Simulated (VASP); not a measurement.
# SiF (F-43m) in VASP: notebook, part 2 of 2

VASP 6.6.1. Earlier steps stand in the parts before.

## 3. Single point, PBE

INCAR

```
PREC = Accurate ; ENCUT = 600
EDIFF = 1E-6 ; ISMEAR = 0
SIGMA = 0.1 ; LREAL = F
LASPH = T ; NELM = 120
ALGO = Normal ; ISIF = 2
LWAVE = F ; LCHARG = F
GGA = PE ; NBANDS = 12
GGA_COMPAT = F
```

KPOINTS

```
Automatic mesh
0
Gamma
  6 6 6
```

POSCAR

```
SiF
1.0
    0.0000000000      2.6534840160      2.6534840160
    2.6534840160      0.0000000000      2.6534840160
    2.6534840160      2.6534840160      0.0000000000
Si F
1 1
Direct
    0.0000000000      0.0000000000      0.0000000000
    0.7500000000      0.7500000000      0.7500000000
```

Potentials or basis: VASP PAW PBE potentials, release 64 (Si, F).

Started as:

```console
cat potpaw_PBE.64/Si/POTCAR potpaw_PBE.64/F/POTCAR > POTCAR
mpirun -np 1 vasp_std > vasp.out
```

OUTCAR:

```text
PREC = Accurate
   ENCUT = 600
   EDIFF = 1E-6
   ISMEAR = 0
   LREAL = F
   LASPH = T
   NELM = 120
   ISIF = 2
   GGA = PE

 ion  position               nearest neighbor table
   1  0.000  0.000  0.000-   2 2.30   2 2.30   2 2.30   2 2.30
   2  0.750  0.750  0.750-   1 2.30   1 2.30   1 2.30   1 2.30

  LATTYP: Found a face centered cubic cell.
 ALAT       =     5.3069680320

  Lattice vectors:

 A1 = (   0.0000000000,   2.6534840160,   2.6534840160)
 A2 = (   2.6534840160,   0.0000000000,   2.6534840160)
 A3 = (   2.6534840160,   2.6534840160,   0.0000000000)

Analysis of symmetry for initial positions (statically):
=====================================================================
 Subroutine PRICEL returns:
 Original cell was already a primitive cell.

 Routine SETGRP: Setting up the symmetry group for a
 face centered cubic supercell.

 Subroutine GETGRP returns: Found 24 space group operations
 (whereof 24 operations were pure point group operations)
 out of a pool of 48 trial point group operations.

The static configuration has the point symmetry T_d .

Analysis of symmetry for dynamics (positions and initial velocities):
=====================================================================
 Subroutine PRICEL returns:
 Original cell was already a primitive cell.

 Routine SETGRP: Setting up the symmetry group for a
 face centered cubic supercell.

 Subroutine GETGRP returns: Found 24 space group operations
 (whereof 24 operations were pure point group operations)
 out of a pool of 48 trial point group operations.

The dynamic configuration has the point symmetry T_d .

 Subroutine INISYM returns: Found 24 space group operations
 (whereof 24 operations are pure point group operations),
 and found     1 'primitive' translations

----------------------------------------------------------------------------------------

                                     Primitive cell

[... 109 lines left out ...]
   IVDW    =     0    specifies the selected vdW correction
   LEPSILON=     F    determine dielectric tensor
   LRPA    =     F    only Hartree local field effects (RPA)
 non-spin polarized calculation
 Gauss-broadening in eV      SIGMA  =   0.10
  energy-cutoff  :      600.00
  volume of cell :       37.37
 maximum number of plane-waves:      1272
 NGX is ok and might be reduce to    30

 number of electron      11.0000003 magnetization

 Free energy of the ion-electron system (eV)
  ---------------------------------------------------
  ext. energy  EPLUGINS =         0.00000000
  ---------------------------------------------------
  free energy    TOTEN  =        -7.59157941 eV

  energy without entropy =       -7.57386385  energy(sigma->0) =       -7.58272163

 E-fermi :   3.7918     XC(G=0):  -8.8034

 val. band max:        3.7761289888   @ k =  -0.3333   0.3333   0.0000
 cond. band min:       3.7937366058   @ k =  -0.3333   0.3333   0.1667
 fundamental gap:      0.0176076170
 Fermi energy:         3.7917709214

 k-point     1 :       0.0000    0.0000    0.0000
  band No.  band energies     occupation
      1     -21.2470      2.00000
      2      -3.8308      2.00000
      3      -2.7221      2.00000
      4      -2.7221      2.00000
      5      -2.7221      2.00000
      6       6.4613      0.00000
      7       6.4613      0.00000
      8       6.4613      0.00000
      9      11.8311      0.00000
     10      14.3095      0.00000
     11      14.3095      0.00000
     12      14.3095      0.00000
[... 211 lines left out ...]
 k-point    16 :      -0.3333    0.5000    0.1667
  band No.  band energies     occupation
      1     -21.1098      2.00000
      2      -5.0868      2.00000
      3      -3.4606      2.00000
      4      -3.3520      2.00000
      5       0.9857      2.00000
      6       3.1940      2.00000
      7       5.3538      0.00000
      8       6.2940      0.00000
      9       9.7552      0.00000
     10      12.9986      0.00000
     11      15.0211      0.00000
     12      16.6776      0.00000

------------------------ aborting loop because EDIFF is reached ----------------------------------------

  FORCE on cell =-STRESS in cart. coord.  units (eV):
  Direction    XX          YY          ZZ          XY          YZ          ZX
  --------------------------------------------------------------------------------------
  -------------------------------------------------------------------------------------
  Total       -0.0199332     -0.0199332     -0.0199332     -0.0000000     -0.0000000     -0.0000000
  in kB       -0.8546898     -0.8546898     -0.8546898     -0.0000000     -0.0000000     -0.0000000
  external PRESSURE =      -0.8546898 kB  Pullay stress =       0.0000000 kB

 VOLUME and BASIS-vectors are now :
 -----------------------------------------------------------------------------
  energy-cutoff  :      600.00
  volume of cell :       37.37
      direct lattice vectors                 reciprocal lattice vectors
     0.000000000  2.653484016  2.653484016    -0.188431510  0.188431510  0.188431510
     2.653484016  0.000000000  2.653484016     0.188431510 -0.188431510  0.188431510
     2.653484016  2.653484016  0.000000000     0.188431510  0.188431510 -0.188431510

 POSITION                                       TOTAL-FORCE (eV/Angst)
 -----------------------------------------------------------------------------------
      0.00000      0.00000      0.00000         0.000000      0.000000      0.000000
      3.98023      3.98023      3.98023        -0.000000     -0.000000     -0.000000
 -----------------------------------------------------------------------------------
    total drift:                               -0.000000     -0.000000     -0.000000

  FREE ENERGIE OF THE ION-ELECTRON SYSTEM (eV)
  ---------------------------------------------------
  free  energy   TOTEN  =        -7.5915794097 eV

  energy  without entropy=       -7.5738638467  energy(sigma->0) =       -7.58272163
```

stdout:

```text
POSCAR found type information on POSCAR SiF
 POSCAR found :  2 types and       2 ions
 scaLAPACK will be used
 LDA part: xc-table for (Slater+PW92), standard interpolation
 POSCAR, INCAR and KPOINTS ok, starting setup
 FFT: planning ... GRIDC
 FFT: planning ... GRID_SOFT
 FFT: planning ... GRID
 WAVECAR not read
 entering main loop
```

Wall time 11 s (1 thread of AMD EPYC (Zen 3), shared host); peak memory 0.13 GiB.

Results:

* Free energy: -7.5916 eV
* Pressure: -0.1 GPa
* Band gap on the k mesh: zero (an odd number of electrons rules out a gap without spin polarisation)

Caveat: an odd number of electrons without spin polarisation forces a metal; a magnetic or distorted state may lie lower.

## 4. Single point, PBE

INCAR

```
  PREC = Accurate
  ENCUT = 600
  EDIFF = 1E-6
  ISMEAR = 0
  SIGMA = 0.1
  LREAL = F
  LASPH = T
  NELM = 120
  ALGO = Normal
  ISIF = 2
  LWAVE = F
  LCHARG = F
  GGA = PE
  NBANDS = 12
  GGA_COMPAT = F
```

KPOINTS

```
regular mesh
0
Gamma
  18 18 18
```

Changes to POSCAR since step 3:

```diff
@@ -9,2 +9,2 @@
     0.0000000000      0.0000000000      0.0000000000
-    0.7500000000      0.7500000000      0.7500000000
+    0.2500000000      0.2500000000      0.2500000000
```

Started as:

```console
cat potpaw_PBE.64/Si/POTCAR potpaw_PBE.64/F/POTCAR > POTCAR
mpirun -np 1 vasp_std > vasp.out
```

It took 86 s on 1 thread of Intel Xeon (Emerald Rapids), shared host; peak memory 0.23 GiB.

It converged, with:

| Property | Result |
| --- | --- |
| Free energy | -7.6003 eV |
| Pressure | -0.2 GPa |
| Band gap on the k mesh | zero (an odd number of electrons rules out a gap without spin polarisation) |

Levels at points of the mesh, in eV from the Fermi level:
```
           k point  band 1  band 2  band 3  band 4  band 5  band 6  band 7  band 8  band 9  band 10
(0.00, 0.00, 0.00)  -25.01   -7.60   -6.48   -6.48   -6.48    2.69    2.69    2.69    8.06    10.54
(0.50, 0.00, 0.00)  -24.90   -9.04   -6.67   -6.67   -4.19   -0.25    2.75    2.75    7.96     9.22
(0.50, 0.50, 0.00)  -24.87   -8.97   -7.03   -7.03   -2.83   -1.38    2.85    2.85    4.78     7.87
```

Caveat: an odd number of electrons without spin polarisation forces a metal; a magnetic or distorted state may lie lower.

## 5. Overview

| task | cell | k mesh | gap on the mesh (eV) | pressure (GPa) |
| --- | --- | --- | --- | --- |
| relaxation of cell and atoms | relaxed from a = 3.753 Å, angles 60.0°, 2 atoms | 18 × 18 × 18 | none | 0.0 |
| single point | a = 3.753 Å, angles 60.0°, 2 atoms | 6 × 6 × 6 | none | -0.1 |
| single point | a = 3.753 Å, angles 60.0°, 2 atoms | 18 × 18 × 18 | none | -0.2 |

Alike in all rows: level PBE; potentials or basis VASP PAW PBE potentials, release 64 (Si, F); no spin polarisation; cutoff (eV) 600; smearing gaussian 0.1 eV.

Caveats: an odd number of electrons without spin polarisation forces a metal; a magnetic or distorted state may lie lower.

Total energies depend on the potentials used, so only differences within one code and one set of settings carry meaning.
